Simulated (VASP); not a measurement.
Input of a VASP 6.6.1 run:

The input INCAR:

```
SYSTEM = InAs
ALGO     = Normal         ! electronic algorithm
EDIFF    = 1E-6           ! SCF threshold, eV
ENCUT    = 500            ! plane-wave cutoff, eV
GGA      = PS             ! functional
GGA_COMPAT= .FALSE.      
ISIF     = 2              ! what is computed and relaxed
ISMEAR   = 0              ! smearing method
LASPH    = .TRUE.         ! aspherical terms in the spheres
LCHARG   = .TRUE.         ! write CHGCAR
LELF     = .TRUE.         ! ELF
LREAL    = .FALSE.        ! projectors in reciprocal space
LVHAR    = .TRUE.       
LWAVE    = .FALSE.        ! write WAVECAR
NBANDS   = 16             ! bands
NELM     = 120            ! most SCF steps
PREC     = Accurate       ! precision mode
SIGMA    = 0.02           ! smearing width, eV
```

KPOINTS

```
k-points
0
G
  10 10 10
  0 0 0
```

The input POSCAR:

```
InAs
1.0
    0.0000000000      2.8895657014      2.8895657014
    2.8895657014      0.0000000000      2.8895657014
    2.8895657014      2.8895657014      0.0000000000
In As
1 1
Direct
    0.0000000000      0.0000000000      0.0000000000
    0.2500000000      0.2500000000      0.2500000000
```

Potentials or basis: VASP PAW PBE potentials, release 64 (In_d, As).

Command:

```console
$ cat potpaw_PBE.64/In_d/POTCAR potpaw_PBE.64/As/POTCAR > POTCAR
$ mpirun -np 1 vasp_std > vasp.out
```

Predict the pressure.

12.7 GPa.

Estimate the band gap on the k mesh.

0.41 eV.

Caveat: the cell stands under pressure; semilocal functionals underestimate gaps, and a narrow one can read as zero; the PAW data sets were made with another functional, which shifts forces and pressure a little; spin-orbit coupling is left out, which moves the levels of the heavy elements.

The PBEsol single point behind this (2 atoms in its input) needed 32 s (wall time) on one MPI rank of Intel Xeon 8481C. The host was shared, so the time is rough.
